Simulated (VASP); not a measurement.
Runs of VASP 6.6.1 on Al2O3. The structure is that of space group R3m (No. 160), or close to it. The cells are those of the table. 

```tsv
cell	gap on the mesh (eV)	pressure (GPa)	largest force (eV/Å)
a = 6.030 Å, angles 29.3°, 5 atoms	(b)	-10.8	0.13
a = 6.005 Å, angles 28.0°, 5 atoms	4.97	15.8	0.38
a = 6.013 Å, angles 28.4°, 5 atoms	4.59	(a)	0.18
a = 6.038 Å, angles 29.8°, 5 atoms	3.54	-17.0	0.24
```

Alike in all rows: task single point; level LDA; potentials or basis VASP PAW LDA potentials, release 64 (Al, O); no spin polarisation; k mesh 8 × 8 × 8; cutoff (eV) 600; smearing gaussian 0.02 eV.

Q: Estimate the missing entries.

A: (a) 5.4; (b) 3.87.

Caveats: the stress differs along the axes, from -13 to -7 GPa (at least some runs); the stress differs along the axes, from 3 to 22 GPa (at least some runs); the stress differs along the axes, from -1 to 9 GPa (at least some runs); the stress differs along the axes, from -21 to -10 GPa (at least some runs).

A k mesh can miss the band edges.

Timing: 4 timed runs behind this (LDA single point; inputs of 5 atoms) took 2.1 to 5.4 min of wall time each, on one MPI rank of Intel Xeon 8481C. Launch command: `mpirun -np 1 vasp_std > vasp.out`. The hosts were shared with other jobs, which can slow a run.
